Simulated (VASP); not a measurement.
AlGaN2: single point with r2SCAN

AlGaN2:

```
CELL_PARAMETERS angstrom
1.46028 0.84309 4.77069
-1.46028 0.84309 4.77069
0.00000 -1.68618 4.77069
ATOMIC_POSITIONS crystal
Al 0.00669 0.97388 0.02287
Ga 0.48127 0.52819 0.49764
N 0.27395 0.21808 0.26515
N 0.76959 0.69546 0.77153
```

- Program: VASP 6.6.1
- Task: single point
- Functional: r2SCAN
- Potentials or basis: VASP PAW PBE potentials, release 64 (Al, Ga_d, N)
- Cutoff: 520 eV
- k mesh: 6 × 6 × 6
- Occupations: fermi-dirac, width 0.026 eV
- Spin: no spin polarisation

| Quantity | Value |
| --- | --- |
| Pressure | 2.8 GPa |
| Largest force | 1.100 eV/Å |
| Band gap on the k mesh | 3.03 eV (least direct gap 3.55 eV) |

Forces in eV/Å, atoms in the order of the input:
```
Al   0.195  0.065  0.152
Ga   0.802 -0.356 -0.663
N   -0.625  0.207  0.541
N   -0.373  0.084 -0.030
```

Stress tensor (GPa, compression positive):
```
 3.72 -1.81 -3.07
-1.81  1.40  2.44
-3.07  2.44  3.24
```

Levels at points of the mesh, in eV from the valence-band top:
```
           k point  band 11  band 12  band 13  band 14  band 15  band 16
(0.00, 0.00, 0.00)    -0.20    -0.14    -0.09     4.49     6.28    10.90
(0.50, 0.00, 0.00)    -3.27    -2.04    -1.69     5.26     6.78     9.58
(0.00, 0.50, 0.00)    -3.32    -2.10    -1.68     5.33     6.78     9.37
(0.00, 0.00, 0.50)    -3.24    -2.02    -1.68     5.22     6.77     9.76
(0.50, 0.50, 0.00)    -2.86    -0.61    -0.52     3.03     6.15     7.21
(0.50, 0.00, 0.50)    -2.92    -0.57    -0.53     3.10     6.14     7.34
(0.00, 0.50, 0.50)    -2.87    -0.59    -0.52     3.04     6.13     7.25
(0.50, 0.50, 0.50)    -0.79    -0.08     0.00     6.43     6.86    10.79
```

It took 12 min on 1 thread of Intel(R) Xeon(R) Platinum 8259CL CPU @ 2.50GHz (Skylake/Cascade Lake), on a shared host, peak memory 0.31 GiB.

Caveat: the k points lie up to 0.42 Å⁻¹ apart; the atoms stand as in a frame of molecular dynamics; the PAW data sets were made with another functional, which shifts forces and pressure a little. A k mesh can miss the band edges.
